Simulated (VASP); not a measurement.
# TaSi2 (P1) in VASP: single point with PBE

Aim: the single point of TaSi2 with PBE.

Program: VASP 6.6.1. These are calculated values, not measurements. Logs are shortened: lines on timing, memory, paths and dates and some standing lists are left out, and cuts for length are marked.

### 1 The cell of the first run

The typed cell holds 12 atoms: a = 5.022 Å, b = 6.311 Å, c = 7.360 Å, α = 96.28°, β = 95.83°, γ = 112.35°.

### 2 Single point, PBE

File INCAR:

```
PREC = Accurate
ENCUT = 500
EDIFF = 1E-6
ISMEAR = 0
SIGMA = 0.1
LREAL = False
LASPH = True
NELM = 120
ALGO = Normal
ISIF = 2
LWAVE = False
LCHARG = False
GGA = PE
NBANDS = 50
GGA_COMPAT = False
```

File KPOINTS:

```
Automatic mesh
0
Gamma
  4 4 4
```

File POSCAR:

```
TaSi2
1.0
    5.0224057125      0.0000000000      0.0000000000
   -2.3995044871      5.8365453287      0.0000000000
   -0.7474052520     -1.1776626868      7.2261814594
Ta Si
4 8
Direct
    0.9978116920      0.2075582095      0.9052121635
    0.7359087972      0.2946770829      0.5138087588
    0.2584477491      0.8434921318      0.3928191643
    0.9618917292      0.7503302257      0.0263737087
    0.3659556403      0.1785821855      0.1743782312
    0.6086486543      0.9079001963      0.6834520385
    0.5238869230      0.8821202406      0.0034449923
    0.2117291748      0.2016552122      0.6036716250
    0.7947473335      0.9346279052      0.3174749813
    0.0734495554      0.8176004169      0.7104375463
    0.9847319209      0.4238745213      0.2218277785
    0.4827908304      0.5575816722      0.4470990116
```

Potentials or basis: VASP PAW PBE potentials, release 64 (Ta_pv, Si).

The run is started by

```bash
> cat potpaw_PBE.64/Ta_pv/POTCAR potpaw_PBE.64/Si/POTCAR > POTCAR
> mpirun -np 1 vasp_std > vasp.out
```

OUTCAR:

```text
PREC = Accurate
   ENCUT = 500
   EDIFF = 1E-6
   ISMEAR = 0
   LREAL = False
   LASPH = True
   NELM = 120
   ISIF = 2
   GGA = PE

 ion  position               nearest neighbor table
   1  0.998  0.208  0.905-   6 2.43   8 2.56  11 2.59   5 2.64   7 2.71  10 2.88   4 3.06   2 3.23
                             4 3.52
   2  0.736  0.295  0.514-  12 2.50   8 2.64  11 2.65   9 2.69   8 2.71   6 2.75   5 2.80   3 2.91
                            10 3.17   1 3.23
   3  0.258  0.843  0.393-  12 2.51   6 2.52  11 2.58  10 2.60   9 2.62   9 2.66   8 2.70   5 2.72
                             4 2.83   2 2.91   7 3.28
   4  0.962  0.750  0.026-  10 2.49   7 2.63   7 2.65  11 2.67   9 2.69   5 2.71   3 2.83   1 3.06
                             1 3.52
   5  0.366  0.179  0.174-   7 2.56   1 2.64   4 2.71   3 2.72  12 2.78   2 2.80  11 2.86  11 2.91
                             9 3.05
   6  0.609  0.908  0.683-   1 2.43   7 2.45  12 2.49   3 2.52  10 2.56  10 2.60   2 2.75   9 2.94
                             8 3.05
   7  0.524  0.882  0.003-   6 2.45   9 2.48   5 2.56   4 2.63   4 2.65   1 2.71  10 2.84   3 3.28

   8  0.212  0.202  0.604-  10 2.49   1 2.56  12 2.60   2 2.64   3 2.70   9 2.70   2 2.71   6 3.05

   9  0.795  0.935  0.317-   7 2.48   3 2.62  12 2.64   3 2.66   4 2.69   2 2.69   8 2.70   6 2.94
                            11 3.05   5 3.05
  10  0.073  0.818  0.710-   4 2.49   8 2.49   6 2.56   6 2.60   3 2.60   7 2.84   1 2.88  12 3.11
                             2 3.17
  11  0.985  0.424  0.222-   3 2.58   1 2.59  12 2.64   2 2.65   4 2.67   5 2.86   5 2.91   9 3.05

  12  0.483  0.558  0.447-   6 2.49   2 2.50   3 2.51   8 2.60  11 2.64   9 2.64   5 2.78  10 3.11

  LATTYP: Found a triclinic cell.
 ALAT       =     5.0224057125
 B/A-ratio  =     2.5966319664
 C/A-ratio  =     3.9615402145
 COS(alpha) =     0.0157500862
 COS(beta)  =     0.5503242384
 COS(gamma) =     0.8275389892

  Lattice vectors:

 A1 = (  -5.0224057125,   0.0000000000,   0.0000000000)
 A2 = ( -10.7922166770,  -1.1776626868,   7.2261814594)
 A3 = ( -10.9495054081,   8.1918707023, -14.4523629188)

Analysis of symmetry for initial positions (statically):
=====================================================================
 Subroutine PRICEL returns:
 Original cell was already a primitive cell.

 Routine SETGRP: Setting up the symmetry group for a
 triclinic supercell.

 Subroutine GETGRP returns: Found  1 space group operations
 (whereof  1 operations were pure point group operations)
 out of a pool of  2 trial point group operations.

The static configuration has the point symmetry C_1 .

Analysis of symmetry for dynamics (positions and initial velocities):
=====================================================================
 Subroutine PRICEL returns:
 Original cell was already a primitive cell.

 Routine SETGRP: Setting up the symmetry group for a
 triclinic supercell.

 Subroutine GETGRP returns: Found  1 space group operations
 (whereof  1 operations were pure point group operations)
 out of a pool of  2 trial point group operations.

The dynamic configuration has the point symmetry C_1 .

 Subroutine INISYM returns: Found  1 space group operations
 (whereof  1 operations are pure point group operations),
 and found     1 'primitive' translations

----------------------------------------------------------------------------------------

                                     Primitive cell

  volume of cell :     211.8247

  direct lattice vectors                    reciprocal lattice vectors
     5.022405713  0.000000000  0.000000000     0.199107770  0.081856639  0.033934064
    -2.399504487  5.836545329  0.000000000     0.000000000  0.171334230  0.027922621
    -0.747405252 -1.177662687  7.226181459     0.000000000  0.000000000  0.138385675

  length of vectors
     5.022405713  6.310537470  7.359565374     0.217935619  0.173594617  0.138385675

  position of ions in fractional coordinates (direct lattice)
     0.997811692  0.207558210  0.905212164
     0.735908797  0.294677083  0.513808759
     0.258447749  0.843492132  0.392819164
     0.961891729  0.750330226  0.026373709
     0.365955640  0.178582185  0.174378231
     0.608648654  0.907900196  0.683452039
     0.523886923  0.882120241  0.003444992
     0.211729175  0.201655212  0.603671625
     0.794747333  0.934627905  0.317474981
     0.073449555  0.817600417  0.710437546
     0.984731921  0.423874521  0.221827778
     0.482790830  0.557581672  0.447099012

  ion indices of the primitive-cell ions
   primitive index   ion index
                 1           1
                 2           2
                 3           3
                 4           4
                 5           5
                 6           6
                 7           7
                 8           8
                 9           9
                10          10
                11          11
                12          12

----------------------------------------------------------------------------------------

 KPOINTS: Automatic mesh

Automatic generation of k-mesh.
 Grid dimensions read from file:
 generate k-points for:    4    4    4

 Generating k-lattice:

  Cartesian coordinates                     Fractional coordinates (reciprocal lattice)
     0.049776942  0.020464160  0.008483516     0.250000000 -0.000000000 -0.000000000
     0.000000000  0.042833558  0.006980655     0.000000000  0.250000000  0.000000000
     0.000000000  0.000000000  0.034596419     0.000000000  0.000000000  0.250000000

  Length of vectors
     0.054483905  0.043398654  0.034596419

  Shift w.r.t. Gamma in fractional coordinates (k-lattice)
     0.000000000  0.000000000  0.000000000

 Subroutine IBZKPT returns following result:
 ===========================================

 Found     36 irreducible k-points:

 Following reciprocal coordinates:
            Coordinates               Weight
  0.000000  0.000000  0.000000      1.000000
  0.250000 -0.000000  0.000000      2.000000
  0.500000 -0.000000  0.000000      1.000000
  0.000000  0.250000  0.000000      2.000000
  0.250000  0.250000  0.000000      2.000000
  0.500000  0.250000  0.000000      2.000000
[... 16 lines left out ...]
  0.000000 -0.250000  0.250000      2.000000
  0.250000 -0.250000  0.250000      2.000000
 [... further k-points ...]
   k-points           NKPTS =     36   k-points in BZ     NKDIM =     36   number of bands    NBANDS=     50
   number of dos      NEDOS =    301   number of ions     NIONS =     12
   total plane-waves  NPLWV = 103680
   dimension x,y,z NGX =    40 NGY =   48 NGZ =   54
   dimension x,y,z NGXF=    80 NGYF=   96 NGZF=  108
   ions per type =               4   8
   NGX,Y,Z   is equivalent  to a cutoff of  13.24, 12.65, 12.20 a.u.
   NGXF,Y,Z  is equivalent  to a cutoff of  26.48, 25.29, 24.40 a.u.
 SYSTEM =  unknown system
   PREC   = accura    normal or accurate (medium, high low for compatibility)
   ISTART =      0    job   : 0-new  1-cont  2-samecut
   ICHARG =      2    charge: 1-file 2-atom 10-const
   ISPIN  =      1    spin polarized calculation?
   LNONCOLLINEAR =      F non collinear calculations
   LSORBIT =      F    spin-orbit coupling
   LASPH  =      T    aspherical Exc in radial PAW
   ENCUT  =  500.0 eV  36.75 Ry    6.06 a.u.   9.16 11.51 13.42*2*pi/ulx,y,z
   NELM   =    120;   NELMIN=  2; NELMDL= -5     # of ELM steps
   EDIFF  = 0.1E-05   stopping-criterion for ELM
   LREAL  =      F    real-space projection
   EDIFFG = 0.1E-04   stopping-criterion for IOM
   NSW    =      0    number of steps for IOM
   IBRION =     -1    ionic relax: 0-MD 1-quasi-New 2-CG
   NFREE  =      0    steps in history (QN), initial steepest desc. (CG)
   ISIF   =      2    stress and relaxation
   ISYM   =      2    0-nonsym 1-usesym 2-fastsym
   POTIM  = 0.5000    time-step for ionic-motion
   TEBEG  =    0.0;   TEEND  =   0.0 temperature during run
   PSTRESS=    0.0 pullay stress
   NELECT =      76.0000    total number of electrons
   NUPDOWN=      -1.0000    fix difference up-down
   EMIN   =  10.00;   EMAX   =-10.00  energy-range for DOS
   EFERMI =   0.00;   METHOD = LEGACY
   ISMEAR =     0;   SIGMA  =   0.10  broadening in eV -4-tet -1-fermi 0-gaus
   EFERMI_NEDOS =   21; number of points for ismear=-14 and -15
   IALGO  =     38    algorithm
   IMIX   =      4    mixing-type and parameters
     AMIX     =   0.40;   BMIX     =  1.00
     AMIX_MAG =   1.60;   BMIX_MAG =  1.00
  volume/ion in A,a.u.               =      17.65       119.12
  Fermi-wavevector in a.u.,A,eV,Ry     =   1.163288  2.198295 18.411929  1.353239
  Thomas-Fermi vector in A             =   2.299839
   LORBIT       =      0    0 simple, 1 ext, 2 COOP (PROOUT), +10 PAW based schemes
   GGA     = PE    functional components
   LHFCALC =     F    Hartree Fock is set to
   AEXX    =    0.0000 exact exchange contribution
   IVDW    =     0    specifies the selected vdW correction
   LEPSILON=     F    determine dielectric tensor
   LRPA    =     F    only Hartree local field effects (RPA)
 non-spin polarized calculation
 Gauss-broadening in eV      SIGMA  =   0.10
  energy-cutoff  :      500.00
  volume of cell :      211.82
 maximum number of plane-waves:      5398
 NGX is ok and might be reduce to    40

 number of electron      76.0000001 magnetization

 Free energy of the ion-electron system (eV)
  ---------------------------------------------------
  ext. energy  EPLUGINS =         0.00000000
  ---------------------------------------------------
  free energy    TOTEN  =       -89.02579566 eV

  energy without entropy =      -89.00091718  energy(sigma->0) =      -89.01335642

 E-fermi :   6.9561     XC(G=0): -10.9711

 val. band max:        6.9514370299   @ k =   0.5000  -0.0000   0.0000
 cond. band min:       6.9932953683   @ k =   0.0000   0.0000   0.2500
 fundamental gap:      0.0418583385
 Fermi energy:         6.9560768294

 k-point     1 :       0.0000    0.0000    0.0000
  band No.  band energies     occupation
      1     -27.7142      2.00000
      2     -27.6782      2.00000
      3     -27.6257      2.00000
      4     -27.5734      2.00000
      5     -27.5612      2.00000
      6     -27.5335      2.00000
[... 42 lines left out ...]
     49      10.1648      0.00000
     50      10.3505      0.00000

 k-point     2 :       0.2500   -0.0000    0.0000
  band No.  band energies     occupation
      1     -27.7134      2.00000
      2     -27.6788      2.00000
      3     -27.6244      2.00000
      4     -27.5800      2.00000
      5     -27.5533      2.00000
      6     -27.5335      2.00000
[... 42 lines left out ...]
     49      10.0182      0.00000
     50      10.2223      0.00000

 k-point     3 :       0.5000   -0.0000    0.0000
  band No.  band energies     occupation
      1     -27.7126      2.00000
      2     -27.6794      2.00000
      3     -27.6235      2.00000
      4     -27.5833      2.00000
      5     -27.5494      2.00000
      6     -27.5324      2.00000
[... 42 lines left out ...]
     49       9.7542      0.00000
     50      10.1309      0.00000

 k-point     4 :       0.0000    0.2500    0.0000
  band No.  band energies     occupation
      1     -27.7062      2.00000
      2     -27.6766      2.00000
      3     -27.6241      2.00000
      4     -27.5713      2.00000
      5     -27.5570      2.00000
      6     -27.5283      2.00000
[... 999 lines left out ...]
 k-point    23 :       0.0000   -0.2500    0.2500
  band No.  band energies     occupation
      1     -27.7054      2.00000
      2     -27.6761      2.00000
      3     -27.6225      2.00000
      4     -27.5768      2.00000
      5     -27.5490      2.00000
      6     -27.5372      2.00000
[... 42 lines left out ...]
     49       9.9977      0.00000
     50      10.4059      0.00000

 k-point    24 :       0.2500   -0.2500    0.2500
  band No.  band energies     occupation
      1     -27.7050      2.00000
      2     -27.6759      2.00000
      3     -27.6210      2.00000
      4     -27.5850      2.00000
      5     -27.5527      2.00000
      6     -27.5397      2.00000
[... 42 lines left out ...]
     49       9.9231      0.00000
     50      10.1223      0.00000

 [... further k-points ...]
[... 5 lines left out ...]
  --------------------------------------------------------------------------------------
  -------------------------------------------------------------------------------------
  Total        1.3728316     -3.7853633      3.2203701     -2.2472204     -1.3423930     -0.9458530
  in kB       10.3836807    -28.6313373     24.3579006    -16.9972916    -10.1534524     -7.1541449
  external PRESSURE =       2.0367480 kB  Pullay stress =       0.0000000 kB

 VOLUME and BASIS-vectors are now :
 -----------------------------------------------------------------------------
  energy-cutoff  :      500.00
  volume of cell :      211.82
      direct lattice vectors                 reciprocal lattice vectors
     5.022405713  0.000000000  0.000000000     0.199107770  0.081856639  0.033934064
    -2.399504487  5.836545329  0.000000000     0.000000000  0.171334230  0.027922621
    -0.747405252 -1.177662687  7.226181459     0.000000000  0.000000000  0.138385675

 POSITION                                       TOTAL-FORCE (eV/Angst)
 -----------------------------------------------------------------------------------
      3.83682      0.14539      6.54123         0.261960      0.317702      0.449715
      2.60493      1.11480      3.71288         0.130049      0.812080      0.073813
     -1.01953      4.46047      2.83858        -0.253174     -0.135876      0.246991
      3.01088      4.34828      0.19058         0.229372     -0.368346     -0.036421
      1.27914      0.83694      1.26009         0.159207      0.207331      0.079883
      0.36755      4.49412      4.93875        -0.217524      0.025874     -0.185861
      0.51195      5.14448      0.02489        -0.292092     -0.409784     -0.263403
      0.12833      0.46605      4.36224         0.220125      0.304092      0.037396
      1.51162      5.08112      2.29413        -0.001816      0.374009      0.126613
     -2.12393      3.93531      5.13375        -0.312160     -0.621947     -0.267962
      3.76284      2.21272      1.60297        -0.083513     -0.474736     -0.272939
      0.75269      2.72782      3.23082         0.159565     -0.030399      0.012175
 -----------------------------------------------------------------------------------
    total drift:                               -0.000082      0.000545      0.000008

  FREE ENERGIE OF THE ION-ELECTRON SYSTEM (eV)
  ---------------------------------------------------
  free  energy   TOTEN  =       -89.0257956633 eV

  energy  without entropy=      -89.0009171800  energy(sigma->0) =      -89.01335642
```

Wall time 9.4 min (1 thread of Oxide Virtual Turin-like, shared host); peak memory 0.44 GiB.

Results:

| Property | Result |
| --- | --- |
| Free energy | -89.0258 eV |
| Pressure | 0.2 GPa |
| Largest force | 0.826 eV/Å |
| Band gap on the k mesh | zero (bands 38 and 39 overlap by 0.40 eV) |

Forces on the atoms (eV/Å):
```
Ta   0.262  0.318  0.450
Ta   0.130  0.812  0.074
Ta  -0.253 -0.136  0.247
Ta   0.229 -0.368 -0.036
Si   0.159  0.207  0.080
Si  -0.218  0.026 -0.186
Si  -0.292 -0.410 -0.263
Si   0.220  0.304  0.037
Si  -0.002  0.374  0.127
Si  -0.312 -0.622 -0.268
Si  -0.084 -0.475 -0.273
Si   0.160 -0.030  0.012
```

Caveat: the stress differs along the axes, from -3 to 2 GPa; spin-orbit coupling is left out, which moves the levels of the heavy elements.

The gap in the log of VASP goes by the Fermi energy; the results here count the filled bands.